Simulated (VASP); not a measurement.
# ZnS (I-4m2) in VASP: notebook

ZnS is run at these levels: PBEsol; tasks: single point.

Program: VASP 6.6.1. These are calculated values, not measurements. Logs are shortened: lines on timing, memory, paths and dates and some standing lists are left out, and cuts for length are marked.

## Step 1: The cell of the first run

The structure is tetragonal, space group I-4m2 (No. 119). The conventional cell has a = 3.787 Å, b = 3.787 Å, c = 5.409 Å, α = 90.00°, β = 90.00°, γ = 90.00°. Within 3.1 Å of Zn (site symmetry -4m2) lie 4 S at 2.33 Å. S (site symmetry -4m2) has 4 Zn at 2.33 Å within 3.1 Å.

## Step 2: Single point, PBEsol (equal xx and yy strain of -1 %)

INCAR reads:

```
PREC = Accurate ; ENCUT = 500
EDIFF = 1E-6 ; ISMEAR = -1
SIGMA = 0.01 ; LREAL = False
LASPH = True ; NELM = 120
ALGO = Normal ; ISIF = 2
LWAVE = False ; LCHARG = False
GGA = PS ; NBANDS = 16
GGA_COMPAT = False
```

KPOINTS reads:

```
Automatic mesh
0
Gamma
  8 8 8
```

POSCAR reads:

```
ZnS
1.0
    0.0000000000      2.6776035000      2.7046500000
    2.6776035000      0.0000000000      2.7046500000
    2.6776035000      2.6776035000      0.0000000000
Zn S
1 1
Direct
    0.0000000000      0.0000000000      0.0000000000
    0.7500000000      0.7500000000      0.7500000000
```

Potentials or basis: VASP PAW PBE potentials, release 64 (Zn, S).

Run with:

```console
> cat potpaw_PBE.64/Zn/POTCAR potpaw_PBE.64/S/POTCAR > POTCAR
> mpirun -np 1 vasp_std > vasp.out
```

OUTCAR:

```text
PREC = Accurate
   ENCUT = 500
   EDIFF = 1E-6
   ISMEAR = -1
   LREAL = False
   LASPH = True
   NELM = 120
   ISIF = 2
   GGA = PS

 ion  position               nearest neighbor table
   1  0.000  0.000  0.000-   2 2.33   2 2.33   2 2.33   2 2.33
   2  0.750  0.750  0.750-   1 2.33   1 2.33   1 2.33   1 2.33

  LATTYP: Found a body centered tetragonal cell.
 ALAT       =     3.7867031844
 C/A-ratio  =     1.4284985479

  Lattice vectors:

 A1 = (  -2.6776035000,   0.0000000000,   2.7046500000)
 A2 = (   2.6776035000,   0.0000000000,   2.7046500000)
 A3 = (   0.0000000000,   2.6776035000,  -2.7046500000)

Analysis of symmetry for initial positions (statically):
=====================================================================
 Subroutine PRICEL returns:
 Original cell was already a primitive cell.

 Routine SETGRP: Setting up the symmetry group for a
 body centered tetragonal supercell.

 Subroutine GETGRP returns: Found  8 space group operations
 (whereof  8 operations were pure point group operations)
 out of a pool of 16 trial point group operations.

The static configuration has the point symmetry D_2d.

Analysis of symmetry for dynamics (positions and initial velocities):
=====================================================================
 Subroutine PRICEL returns:
 Original cell was already a primitive cell.

 Routine SETGRP: Setting up the symmetry group for a
 body centered tetragonal supercell.

 Subroutine GETGRP returns: Found  8 space group operations
 (whereof  8 operations were pure point group operations)
 out of a pool of 16 trial point group operations.

The dynamic configuration has the point symmetry D_2d.

 Subroutine INISYM returns: Found  8 space group operations
 (whereof  8 operations are pure point group operations),
 and found     1 'primitive' translations

----------------------------------------------------------------------------------------

                                     Primitive cell

  volume of cell :      38.7823

  direct lattice vectors                    reciprocal lattice vectors
     0.000000000  2.677603500  2.704650000    -0.186734145  0.186734145  0.184866803
     2.677603500  0.000000000  2.704650000     0.186734145 -0.186734145  0.184866803
     2.677603500  2.677603500  0.000000000     0.186734145  0.186734145 -0.184866803

  length of vectors
     3.805876000  3.805876000  3.786703184     0.322358522  0.322358522  0.322358522

  position of ions in fractional coordinates (direct lattice)
     0.000000000  0.000000000  0.000000000
     0.750000000  0.750000000  0.750000000

  ion indices of the primitive-cell ions
   primitive index   ion index
                 1           1
                 2           2

----------------------------------------------------------------------------------------

 KPOINTS: Automatic mesh

Automatic generation of k-mesh.
 Grid dimensions read from file:
 generate k-points for:    8    8    8

 Generating k-lattice:

  Cartesian coordinates                     Fractional coordinates (reciprocal lattice)
    -0.023341768  0.023341768  0.023108350     0.125000000 -0.000000000  0.000000000
     0.023341768 -0.023341768  0.023108350    -0.000000000  0.125000000  0.000000000
     0.023341768  0.023341768 -0.023108350     0.000000000  0.000000000  0.125000000

  Length of vectors
     0.040294815  0.040294815  0.040294815

  Shift w.r.t. Gamma in fractional coordinates (k-lattice)
     0.000000000  0.000000000  0.000000000

 Subroutine IBZKPT returns following result:
 ===========================================

 Found     59 irreducible k-points:

 Following reciprocal coordinates:
            Coordinates               Weight
  0.000000  0.000000  0.000000      1.000000
  0.125000 -0.000000  0.000000      8.000000
  0.250000 -0.000000  0.000000      8.000000
  0.375000 -0.000000  0.000000      8.000000
  0.500000 -0.000000  0.000000      4.000000
  0.125000  0.125000  0.000000      2.000000
[... 16 lines left out ...]
  0.250000 -0.000000  0.125000     16.000000
  0.375000  0.000000  0.125000     16.000000
 [... further k-points ...]
   k-points           NKPTS =     59   k-points in BZ     NKDIM =     59   number of bands    NBANDS=     16
   number of dos      NEDOS =    301   number of ions     NIONS =      2
   total plane-waves  NPLWV =  21952
   dimension x,y,z NGX =    28 NGY =   28 NGZ =   28
   dimension x,y,z NGXF=    56 NGYF=   56 NGZF=   56
   ions per type =               1   1
   NGX,Y,Z   is equivalent  to a cutoff of  12.23, 12.23, 12.29 a.u.
   NGXF,Y,Z  is equivalent  to a cutoff of  24.46, 24.46, 24.59 a.u.
 SYSTEM =  unknown system
   PREC   = accura    normal or accurate (medium, high low for compatibility)
   ISTART =      0    job   : 0-new  1-cont  2-samecut
   ICHARG =      2    charge: 1-file 2-atom 10-const
   ISPIN  =      1    spin polarized calculation?
   LNONCOLLINEAR =      F non collinear calculations
   LSORBIT =      F    spin-orbit coupling
   LASPH  =      T    aspherical Exc in radial PAW
   ENCUT  =  500.0 eV  36.75 Ry    6.06 a.u.   6.94  6.94  6.90*2*pi/ulx,y,z
   NELM   =    120;   NELMIN=  2; NELMDL= -5     # of ELM steps
   EDIFF  = 0.1E-05   stopping-criterion for ELM
   LREAL  =      F    real-space projection
   EDIFFG = 0.1E-04   stopping-criterion for IOM
   NSW    =      0    number of steps for IOM
   IBRION =     -1    ionic relax: 0-MD 1-quasi-New 2-CG
   NFREE  =      0    steps in history (QN), initial steepest desc. (CG)
   ISIF   =      2    stress and relaxation
   ISYM   =      2    0-nonsym 1-usesym 2-fastsym
   POTIM  = 0.5000    time-step for ionic-motion
   TEBEG  =    0.0;   TEEND  =   0.0 temperature during run
   PSTRESS=    0.0 pullay stress
   NELECT =      18.0000    total number of electrons
   NUPDOWN=      -1.0000    fix difference up-down
   EMIN   =  10.00;   EMAX   =-10.00  energy-range for DOS
   EFERMI =   0.00;   METHOD = LEGACY
   ISMEAR =    -1;   SIGMA  =   0.01  broadening in eV -4-tet -1-fermi 0-gaus
   EFERMI_NEDOS =   21; number of points for ismear=-14 and -15
   IALGO  =     38    algorithm
   IMIX   =      4    mixing-type and parameters
     AMIX     =   0.40;   BMIX     =  1.00
     AMIX_MAG =   1.60;   BMIX_MAG =  1.00
  volume/ion in A,a.u.               =      19.39       130.86
  Fermi-wavevector in a.u.,A,eV,Ry     =   1.267519  2.395264 21.859179  1.606604
  Thomas-Fermi vector in A             =   2.400663
   LORBIT       =      0    0 simple, 1 ext, 2 COOP (PROOUT), +10 PAW based schemes
   GGA     = PS    functional components
   LHFCALC =     F    Hartree Fock is set to
   AEXX    =    0.0000 exact exchange contribution
   IVDW    =     0    specifies the selected vdW correction
   LEPSILON=     F    determine dielectric tensor
   LRPA    =     F    only Hartree local field effects (RPA)
 non-spin polarized calculation
  energy-cutoff  :      500.00
  volume of cell :       38.78
 maximum number of plane-waves:      1002
   NGX = 13   NGY = 13   NGZ = 13

 number of electron      18.0000012 magnetization

 Free energy of the ion-electron system (eV)
  ---------------------------------------------------
  ext. energy  EPLUGINS =         0.00000000
  ---------------------------------------------------
  free energy    TOTEN  =        -7.58775260 eV

  energy without entropy =       -7.58775260  energy(sigma->0) =       -7.58775260

 E-fermi :   2.4331     XC(G=0):  -9.9307

 val. band max:        2.1872749638   @ k =   0.0000   0.0000   0.0000
 cond. band min:       4.2265571490   @ k =   0.0000   0.0000   0.0000
 fundamental gap:      2.0392821851
 Fermi energy:         2.4330979175

 k-point     1 :       0.0000    0.0000    0.0000
  band No.  band energies     occupation
      1     -11.1017      2.00000
      2      -4.2715      2.00000
      3      -4.2654      2.00000
      4      -4.2654      2.00000
      5      -3.7496      2.00000
      6      -3.7461      2.00000
[... 8 lines left out ...]
     15      13.9236      0.00000
     16      14.0171      0.00000

 k-point     2 :       0.1250   -0.0000    0.0000
  band No.  band energies     occupation
      1     -10.9795      2.00000
      2      -4.2699      2.00000
      3      -4.2474      2.00000
      4      -4.2433      2.00000
      5      -3.7512      2.00000
      6      -3.7484      2.00000
[... 8 lines left out ...]
     15      13.3617      0.00000
     16      14.7051      0.00000

 k-point     3 :       0.2500   -0.0000    0.0000
  band No.  band energies     occupation
      1     -10.6592      2.00000
      2      -4.2307      2.00000
      3      -4.2004      2.00000
      4      -4.1948      2.00000
      5      -3.7468      2.00000
      6      -3.7463      2.00000
[... 8 lines left out ...]
     15      13.1099      0.00000
     16      14.2032      0.00000

 k-point     4 :       0.3750   -0.0000    0.0000
  band No.  band energies     occupation
      1     -10.2930      2.00000
      2      -4.1643      2.00000
      3      -4.1563      2.00000
      4      -4.0190      2.00000
      5      -3.7300      2.00000
      6      -3.7275      2.00000
[... 8 lines left out ...]
     15      14.2117      0.00000
     16      14.2522      0.00000
[... 324 lines left out ...]
 k-point    22 :       0.1250    0.0000    0.1250
  band No.  band energies     occupation
      1     -10.9378      2.00000
      2      -4.2899      2.00000
      3      -4.2317      2.00000
      4      -4.2248      2.00000
      5      -3.7647      2.00000
      6      -3.7369      2.00000
[... 8 lines left out ...]
     15      14.0899      0.00000
     16      15.2623      0.00000

 k-point    23 :       0.2500   -0.0000    0.1250
  band No.  band energies     occupation
      1     -10.6818      2.00000
      2      -4.2868      2.00000
      3      -4.1815      2.00000
      4      -4.1737      2.00000
      5      -3.7733      2.00000
      6      -3.7258      2.00000
[... 8 lines left out ...]
     15      14.0711      0.00000
     16      15.7255      0.00000

 k-point    24 :       0.3750    0.0000    0.1250
  band No.  band energies     occupation
      1     -10.3252      2.00000
      2      -4.2012      2.00000
      3      -4.1336      2.00000
      4      -4.0854      2.00000
      5      -3.7467      2.00000
      6      -3.7125      2.00000
[... 8 lines left out ...]
     15      14.8691      0.00000
     16      15.1416      0.00000

 [... further k-points ...]

------------------------ aborting loop because EDIFF is reached ----------------------------------------

  FORCE on cell =-STRESS in cart. coord.  units (eV):
  Direction    XX          YY          ZZ          XY          YZ          ZX
  --------------------------------------------------------------------------------------
  -------------------------------------------------------------------------------------
  Total       -0.0955286     -0.0955286     -0.1999463      0.0000000      0.0000000      0.0000000
  in kB       -3.9464845     -3.9464845     -8.2601968      0.0000000      0.0000000      0.0000000
  external PRESSURE =      -5.3843886 kB  Pullay stress =       0.0000000 kB

 VOLUME and BASIS-vectors are now :
 -----------------------------------------------------------------------------
  energy-cutoff  :      500.00
  volume of cell :       38.78
      direct lattice vectors                 reciprocal lattice vectors
     0.000000000  2.677603500  2.704650000    -0.186734145  0.186734145  0.184866803
     2.677603500  0.000000000  2.704650000     0.186734145 -0.186734145  0.184866803
     2.677603500  2.677603500  0.000000000     0.186734145  0.186734145 -0.184866803

 POSITION                                       TOTAL-FORCE (eV/Angst)
 -----------------------------------------------------------------------------------
      0.00000      0.00000      0.00000        -0.000000     -0.000000     -0.000000
      4.01641      4.01641      4.05697         0.000000      0.000000      0.000000
 -----------------------------------------------------------------------------------
    total drift:                               -0.000001     -0.000001     -0.000001

  FREE ENERGIE OF THE ION-ELECTRON SYSTEM (eV)
  ---------------------------------------------------
  free  energy   TOTEN  =        -7.5877526017 eV

  energy  without entropy=       -7.5877526017  energy(sigma->0) =       -7.58775260
```

Wall time 62 s (1 thread of Intel Xeon 8259CL, shared host); peak memory 0.14 GiB.

What came out:

* Free energy: -7.5878 eV
* Pressure: -0.5 GPa
* Band gap on the k mesh: 2.04 eV

Caveat: the cell differs from its parent crystal (equal xx and yy strain of -1 %); the PAW data sets were made with another functional, which shifts forces and pressure a little.

## Step 3: Single point, PBEsol (equal xx and yy strain of +2 %)

INCAR reads:

```
ALGO = Normal
EDIFF = 1E-6
ENCUT = 500
GGA = PS
GGA_COMPAT = F
ISIF = 2
ISMEAR = -1
LASPH = T
LCHARG = T
LELF = T
LREAL = F
LVHAR = T
LWAVE = F
NBANDS = 16
NELM = 120
PREC = Accurate
SIGMA = 0.01
```

KPOINTS reads:

```
k-points
0
Gamma
  8 8 8
```

POSCAR reads:

```
ZnS
1.0
    0.0000000000      2.7587430000      2.7046500000
    2.7587430000      0.0000000000      2.7046500000
    2.7587430000      2.7587430000      0.0000000000
Zn S
1 1
Direct
    0.0000000000      0.0000000000      0.0000000000
    0.7500000000      0.7500000000      0.7500000000
```

Potentials or basis: VASP PAW PBE potentials, release 64 (Zn, S).

Run with:

```console
> cat potpaw_PBE.64/Zn/POTCAR potpaw_PBE.64/S/POTCAR > POTCAR
> mpirun -np 1 vasp_std > vasp.out
```

It took 56 s on 1 thread of Intel Xeon 8259CL, shared host; peak memory 0.15 GiB.

Results (log left out):

```
Free energy            : -7.5479 eV
Pressure               : -4.5 GPa
Band gap on the k mesh : 1.75 eV
```

Stress tensor (GPa, compression positive):
```
-4.81  0.00  0.00
 0.00 -4.81  0.00
 0.00  0.00 -3.97
```

Levels at points of the mesh, in eV from the valence-band top:
```tsv
k point	band 6	band 7	band 8	band 9	band 10	band 11	band 12	band 13
(0.00, 0.00, 0.00)	-5.80	-0.07	-0.07	0.00	1.75	6.29	6.29	6.29
(0.50, 0.00, 0.00)	-5.61	-5.13	-0.91	-0.81	3.06	6.73	6.90	8.50
(0.50, 0.50, 0.00)	-5.58	-4.41	-2.21	-2.21	3.23	3.80	10.63	11.52
(0.50, 0.00, 0.50)	-5.61	-4.52	-2.13	-2.09	3.32	3.99	10.42	11.45
```

Caveat: the cell differs from its parent crystal (equal xx and yy strain of +2 %); the cell stands under tension; the PAW data sets were made with another functional, which shifts forces and pressure a little.
